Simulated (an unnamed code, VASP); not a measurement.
One calculation of Zr, two programs

```
Zr
1.0
     3.15394    0.00000    0.00000
    -1.57697    2.73139    0.00000
     0.00000    0.00000    5.06210
Zr
2
Direct
  0.33333 0.66667 0.25000
  0.66667 0.33333 0.75000
```

Alike in both runs: task relaxation of cell and atoms; functional LDA; k mesh 12 × 12 × 8; occupations fermi-dirac, width 0.15 eV; no spin polarisation.

```csv
,VASP,unnamed code
version,VASP 6.6.1,unnamed code
potentials or method,"VASP PAW LDA potentials, release 64 (Zr_sv)","scalar-relativistic, plane waves, PAW"
plane-wave cutoff (eV),600,420
valence electrons in the cell,24,24
```

VASP gave:

| Quantity | Value |
| --- | --- |
| gap on the k mesh at the Fermi level, each at its own relaxed structure (eV) | none |
| relaxed volume (Å³/atom) | 21.84 |
| relaxed length of the cell vector where the two differ most in proportion (Å) | 5.108 |

Q: Estimate the unnamed code's values.

A: gap on the k mesh at the Fermi level, each at its own relaxed structure (eV): none; relaxed volume (Å³/atom): 21.83; relaxed length of the cell vector where the two differ most in proportion (Å): 5.106.

The unnamed code warns that its potentials were made for another functional, while VASP's fit it. LDA's correlation is that of Perdew and Zunger in VASP and of Perdew and Wang (1992) in the unnamed code. A gap of «none» marks a metal or a gap that the smearing closes.

Run times:

|  | VASP | unnamed code |
| --- | --- | --- |
| wall time | not given | 5.2 s |
| run on | 1 core | 4 threads |
| processor | Intel Xeon 6975P-C (Granite Rapids) | Intel Xeon Platinum 8488C (Sapphire Rapids) |
| launch command | `mpirun -np 1 vasp_std > vasp.out` | `dft run input.yaml --threads 4 --pin off --max-ram 10240MiB --backend cpu --events-out ev --progress --plain --runs-dir out` |

Each run was timed once on a host shared with other jobs, which can slow it. The unnamed code's time covers its whole relaxation, of 5 steps. The unnamed code was a development build. These times show the scale of the cost.
